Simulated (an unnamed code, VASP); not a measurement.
## One calculation of Mg2C, two programs

INCAR

```
SYSTEM = Mg2C
PREC = Accurate
ENCUT = 840
EDIFF = 1E-6
ISMEAR = -1
SIGMA = 0.02
LREAL = .FALSE.
LASPH = .TRUE.
NELM = 120
ALGO = Normal
ISIF = 2
LWAVE = .FALSE.
LCHARG = .FALSE.
GGA = PE
NBANDS = 19
GGA_COMPAT = .FALSE.
```

The input KPOINTS:

```
regular mesh
0
G
  8 8 8
  0 0 0
```

The input POSCAR:

```
Mg2C
1.0
   -0.0300914631      2.7109426181      2.7109426181
    2.7109426181     -0.0300914631      2.7109426181
    2.6808511551      2.6808511551      0.0000000000
C Mg
1 2
Direct
    0.0000000000      0.0000000000      0.0000000000
    0.2496265951      0.2496265951      0.2503734049
    0.7503734049      0.7503734049      0.7496265951
```

Input for the unnamed code:

```yaml
crystal:
  lattice:
    - [-0.0300914631, 2.7109426181, 2.7109426181]
    - [2.7109426181, -0.0300914631, 2.7109426181]
    - [2.6808511551, 2.6808511551, 0.0]
  atoms:
    - { symbol: C, position: [0.0, 0.0, 0.0] }
    - { symbol: Mg, position: [0.2496265951, 0.2496265951, 0.2503734049] }
    - { symbol: Mg, position: [0.7503734049, 0.7503734049, 0.7496265951] }
kpoints:
  mp_grid: { grid: [8, 8, 8] }
  band_path:
    path:
      - [0.0, 0.0, 0.0]
      - [0.5, 0.0, 0.5]
      - [0.625, 0.25, 0.625]
      - [0.375, 0.375, 0.75]
      - [0.5, 0.5, 0.5]
      - [0.5, 0.25, 0.75]
      - [0.0375, 0.0375, 0.075]
    npoints: 1
hamiltonian:
  xc: pbe
scf:
  occupations: { method: fermi_dirac, width: 0.02 }
  n_extra_bands: 4
output:
  forces: true
  stress: true
  eigenvalues: true
```

Change from the starting cell: shear_xy strain -2.2%.

Alike in both runs: task single point; functional PBE; k mesh 8 × 8 × 8; occupations fermi-dirac, width 0.02 eV; no spin polarisation.

|  | VASP | unnamed code |
| --- | --- | --- |
| version | VASP 6.6.1 | unnamed code |
| potentials or method | VASP PAW PBE potentials, release 64 (C, Mg_sv) | plane waves, PAW |
| plane-wave cutoff (eV) | 840 | 420 |
| valence electrons in the cell | 24 | 24 |

VASP gave:

```
pressure (GPa)                                                : 1.8
traceless stress, the component that is largest in VASP (GPa) : 1.28
rms of the force components (eV/Å)                            : 0.004
```

Q: Estimate the unnamed code's values.

A: Pressure (GPa): 2.0; traceless stress, the component that is largest in VASP (GPa): 1.27; rms of the force components (eV/Å): 0.004.

Atom by atom the forces differ by 0.000 eV/Å (rms over components).
